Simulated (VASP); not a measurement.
# SrTiO3 (Pm-3m) in VASP: single point with PBE0

Aim: the single point of SrTiO3 with PBE0.

All numbers are computed with VASP 6.6.1; they aren't measurements. Logs are shortened: lines on timing, memory, paths and dates and some standing lists are left out, and cuts for length are marked.

### Step 1. The cell of the first run

The structure is cubic, space group Pm-3m (No. 221). Conventional cell: a = 3.907 Å, b = 3.907 Å, c = 3.907 Å, α = 90.00°, β = 90.00°, γ = 90.00°. Within 3.6 Å of Sr (site symmetry m-3m) lie 12 O at 2.76 Å and 8 Ti at 3.38 Å. Within 2.6 Å of Ti (site symmetry m-3m) lie 6 O at 1.95 Å. O (site symmetry 4/mmm) has 2 Ti at 1.95 Å within 2.6 Å.

### Step 2. Single point, PBE0

The input, POSCAR:

```
SrTiO3
1.0
    3.9068515009      0.0000000000      0.0000000000
    0.0000000000      3.9068515009      0.0000000000
    0.0000000000      0.0000000000      3.9068515009
Sr Ti O
1 1 3
Direct
    0.0000000000      0.0000000000      0.0000000000
    0.5000000000      0.5000000000      0.5000000000
    0.5000000000      0.0000000000      0.5000000000
    0.5000000000      0.5000000000      0.0000000000
    0.0000000000      0.5000000000      0.5000000000
```

The input, INCAR.step1:

```
ALGO = Normal
EDIFF = 1E-5
ENCUT = 520
GGA = PE
ISIF = 2
ISMEAR = 0
LASPH = True
LCHARG = False
LREAL = False
LWAVE = True
NBANDS = 28
NELM = 60
PREC = Accurate
SIGMA = 0.01
```

The input, INCAR.step2:

```
AEXX = 0.25
ALGO = Normal
EDIFF = 1E-7
ENCUT = 520
GGA = PE
ISIF = 2
ISMEAR = 0
ISTART = 1
LASPH = True
LCHARG = False
LHFCALC = True
LREAL = False
LWAVE = False
NBANDS = 28
NELM = 60
PREC = Accurate
PRECFOCK = Fast
SIGMA = 0.01
```

The input, KPOINTS:

```
k-points
0
Gamma
  4 4 4
```

Potentials or basis: VASP PAW PBE potentials, release 64 (Sr_sv, Ti_sv, O).

Started as:

```sh
$ cat potpaw_PBE.64/Sr_sv/POTCAR potpaw_PBE.64/Ti_sv/POTCAR potpaw_PBE.64/O/POTCAR > POTCAR
$ cp INCAR.step1 INCAR
$ mpirun -np 1 vasp_std > vasp.out
$ cp INCAR.step2 INCAR
$ mpirun -np 1 vasp_std > vasp.out
```

OUTCAR:

```text
AEXX = 0.25
   EDIFF = 1E-7
   ENCUT = 520
   GGA = PE
   ISIF = 2
   ISMEAR = 0
   ISTART = 1
   LASPH = True
   LHFCALC = True
   LREAL = False
   NELM = 60
   PREC = Accurate
   PRECFOCK = Fast

 ion  position               nearest neighbor table
   1  0.000  0.000  0.000-   3 2.76   4 2.76   5 2.76   3 2.76   5 2.76   4 2.76   5 2.76   5 2.76
                             3 2.76   4 2.76   3 2.76   4 2.76   2 3.38   2 3.38   2 3.38   2 3.38
   2  0.500  0.500  0.500-   3 1.95   4 1.95   5 1.95   4 1.95   3 1.95   5 1.95   1 3.38   1 3.38
                             1 3.38   1 3.38   1 3.38   1 3.38   1 3.38   1 3.38
   3  0.500  0.000  0.500-   2 1.95   2 1.95   1 2.76   1 2.76   1 2.76   1 2.76
   4  0.500  0.500  0.000-   2 1.95   2 1.95   1 2.76   1 2.76   1 2.76   1 2.76
   5  0.000  0.500  0.500-   2 1.95   2 1.95   1 2.76   1 2.76   1 2.76   1 2.76

  LATTYP: Found a simple cubic cell.
 ALAT       =     3.9068515009

  Lattice vectors:

 A1 = (   3.9068515009,   0.0000000000,   0.0000000000)
 A2 = (   0.0000000000,   3.9068515009,   0.0000000000)
 A3 = (   0.0000000000,   0.0000000000,   3.9068515009)

Analysis of symmetry for initial positions (statically):
=====================================================================
 Subroutine PRICEL returns:
 Original cell was already a primitive cell.

 Routine SETGRP: Setting up the symmetry group for a
 simple cubic supercell.

 Subroutine GETGRP returns: Found 48 space group operations
 (whereof 48 operations were pure point group operations)
 out of a pool of 48 trial point group operations.

The static configuration has the point symmetry O_h .

Analysis of symmetry for dynamics (positions and initial velocities):
=====================================================================
 Subroutine PRICEL returns:
 Original cell was already a primitive cell.

 Routine SETGRP: Setting up the symmetry group for a
 simple cubic supercell.

 Subroutine GETGRP returns: Found 48 space group operations
 (whereof 48 operations were pure point group operations)
 out of a pool of 48 trial point group operations.

The dynamic configuration has the point symmetry O_h .

 Subroutine INISYM returns: Found 48 space group operations
 (whereof 48 operations are pure point group operations),
 and found     1 'primitive' translations

----------------------------------------------------------------------------------------

[... 93 lines left out ...]
   PSTRESS=    0.0 pullay stress
   NELECT =      40.0000    total number of electrons
   NUPDOWN=      -1.0000    fix difference up-down
   EMIN   =  10.00;   EMAX   =-10.00  energy-range for DOS
   EFERMI =   0.00;   METHOD = LEGACY
   ISMEAR =     0;   SIGMA  =   0.01  broadening in eV -4-tet -1-fermi 0-gaus
   EFERMI_NEDOS =   21; number of points for ismear=-14 and -15
   IALGO  =     38    algorithm
   IMIX   =      1    mixing-type and parameters
     AMIX     =   0.40;   BMIX     =  1.00
     AMIX_MAG =   1.60;   BMIX_MAG =  1.00
  volume/ion in A,a.u.               =      11.93        80.48
  Fermi-wavevector in a.u.,A,eV,Ry     =   1.433072  2.708113 27.942211  2.053695
  Thomas-Fermi vector in A             =   2.552630
   LORBIT       =      0    0 simple, 1 ext, 2 COOP (PROOUT), +10 PAW based schemes
   GGA     = PE    functional components
   LHFCALC =     T    Hartree Fock is set to
   PRECFOCK=fast      Normal, Fast or Accurate (Low or Medium for compatibility)
   ENCUT4O =  -1.0   cutoff for four orbital integrals eV
   NKREDX  =     1    reduce k-point grid by
   NKREDY  =     1    reduce k-point grid by
   NKREDZ  =     1    reduce k-point grid by
   AEXX    =    0.2500 exact exchange contribution
   HFSCREEN=    0.0000 screening length (either q_TF or 0.3 A-1)
   HFSCREENC=   0.0000 screening length for correlation (either q_TF or 0.3 A-1)
   ENCUTFOCK=  -1.0 apply spherical cutoff to Coloumb kernel
   IVDW    =     0    specifies the selected vdW correction
   LEPSILON=     F    determine dielectric tensor
   LRPA    =     F    only Hartree local field effects (RPA)
 non-spin polarized calculation
 Gauss-broadening in eV      SIGMA  =   0.01
  energy-cutoff  :      520.00
  volume of cell :       59.63
 maximum number of plane-waves:      1640
 NGX is ok and might be reduce to    30

 number of electron      40.0000004 magnetization

 Free energy of the ion-electron system (eV)
  ---------------------------------------------------
  ext. energy  EPLUGINS =         0.00000000
  ---------------------------------------------------
  free energy    TOTEN  =       -51.37050087 eV

  energy without entropy =      -51.37050087  energy(sigma->0) =      -51.37050087

 E-fermi :   2.9149     XC(G=0):  -8.8573

 val. band max:        2.7333861202   @ k =   0.5000   0.5000   0.5000
 cond. band min:       6.7845432604   @ k =   0.0000   0.0000   0.0000
 fundamental gap:      4.0511571403
 Fermi energy:         2.9149007042

 k-point     1 :       0.0000    0.0000    0.0000
  band No.  band energies     occupation
      1     -58.1669      2.00000
      2     -32.7379      2.00000
      3     -32.7379      2.00000
      4     -32.7379      2.00000
      5     -31.9750      2.00000
      6     -16.4000      2.00000
[... 299 lines left out ...]
     27      13.7668      0.00000
     28      13.7668      0.00000

------------------------ aborting loop because EDIFF is reached ----------------------------------------

  FORCE on cell =-STRESS in cart. coord.  units (eV):
  Direction    XX          YY          ZZ          XY          YZ          ZX
  --------------------------------------------------------------------------------------
  -------------------------------------------------------------------------------------
  Total       -0.4796507     -0.4796507     -0.4796507     -0.0000000      0.0000000     -0.0000000
  in kB      -12.8870928    -12.8870928    -12.8870928     -0.0000000      0.0000000     -0.0000000
  external PRESSURE =     -12.8870928 kB  Pullay stress =       0.0000000 kB

 VOLUME and BASIS-vectors are now :
 -----------------------------------------------------------------------------
  energy-cutoff  :      520.00
  volume of cell :       59.63
      direct lattice vectors                 reciprocal lattice vectors
     3.906851501  0.000000000  0.000000000     0.255960586  0.000000000  0.000000000
     0.000000000  3.906851501  0.000000000     0.000000000  0.255960586  0.000000000
     0.000000000  0.000000000  3.906851501     0.000000000  0.000000000  0.255960586

 POSITION                                       TOTAL-FORCE (eV/Angst)
 -----------------------------------------------------------------------------------
      0.00000      0.00000      0.00000         0.000000      0.000000      0.000000
      1.95343      1.95343      1.95343         0.000000      0.000000      0.000000
      1.95343      0.00000      1.95343         0.000000      0.000000      0.000000
      1.95343      1.95343      0.00000         0.000000      0.000000      0.000000
      0.00000      1.95343      1.95343         0.000000      0.000000      0.000000
 -----------------------------------------------------------------------------------
    total drift:                               -0.000000      0.000000      0.000000

  FREE ENERGIE OF THE ION-ELECTRON SYSTEM (eV)
  ---------------------------------------------------
  free  energy   TOTEN  =       -51.3705008731 eV

  energy  without entropy=      -51.3705008731  energy(sigma->0) =      -51.37050087
```

OUTCAR.step1:

```text
EDIFF = 1E-5
   ENCUT = 520
   GGA = PE
   ISIF = 2
[... 529 lines left out ...]
      1.95343      1.95343      1.95343         0.000000      0.000000      0.000000
      1.95343      0.00000      1.95343         0.000000      0.000000      0.000000
      1.95343      1.95343      0.00000         0.000000      0.000000      0.000000
      0.00000      1.95343      1.95343         0.000000      0.000000      0.000000
 -----------------------------------------------------------------------------------
    total drift:                                0.000000      0.000000     -0.000000

  FREE ENERGIE OF THE ION-ELECTRON SYSTEM (eV)
  ---------------------------------------------------
  free  energy   TOTEN  =       -40.0609726736 eV

  energy  without entropy=      -40.0609726736  energy(sigma->0) =      -40.06097267
```

OSZICAR.step1:

```text
N       E                     dE             d eps       ncg     rms          rms(c)
DAV:   1     0.441099559890E+03    0.44110E+03   -0.21404E+04   560   0.160E+03
DAV:   2    -0.335479276270E+01   -0.44445E+03   -0.42699E+03   660   0.441E+02
DAV:   3    -0.480406673262E+02   -0.44686E+02   -0.44301E+02   756   0.138E+02
DAV:   4    -0.503048951187E+02   -0.22642E+01   -0.22591E+01   832   0.259E+01
DAV:   5    -0.503698957009E+02   -0.65001E-01   -0.64982E-01   776   0.364E+00    0.266E+01
DAV:   6    -0.400866187080E+02    0.10283E+02   -0.52072E+01   728   0.642E+01    0.147E+01
DAV:   7    -0.401290223048E+02   -0.42404E-01   -0.74422E+00   700   0.206E+01    0.109E+01
DAV:   8    -0.401340722611E+02   -0.50500E-02   -0.14069E+00   668   0.124E+01    0.289E+00
DAV:   9    -0.400714110935E+02    0.62661E-01   -0.32128E-01   704   0.539E+00    0.115E+00
DAV:  10    -0.400668098681E+02    0.46012E-02   -0.85119E-02   680   0.206E+00    0.692E-01
DAV:  11    -0.400609379337E+02    0.58719E-02   -0.23115E-02   864   0.144E+00    0.111E-01
DAV:  12    -0.400609209488E+02    0.16985E-04   -0.15302E-03   700   0.382E-01    0.668E-02
DAV:  13    -0.400609767453E+02   -0.55797E-04   -0.26883E-04   784   0.124E-01    0.464E-02
DAV:  14    -0.400609726736E+02    0.40717E-05   -0.35324E-05   580   0.394E-02
   1 F= -.40060973E+02 E0= -.40060973E+02  d E =-.509760E-26
```

Wall time 25 min (1 thread of Intel Xeon Platinum 8375C at 2.90GHz (Ice Lake), shared host); peak memory 0.18 GiB.

What came out:

```
Free energy            : -51.3705 eV
Pressure               : -1.3 GPa
Band gap on the k mesh : 4.05 eV (least direct gap 4.43 eV)
```

Caveat: the PAW data sets were made with another functional, which shifts forces and pressure a little.
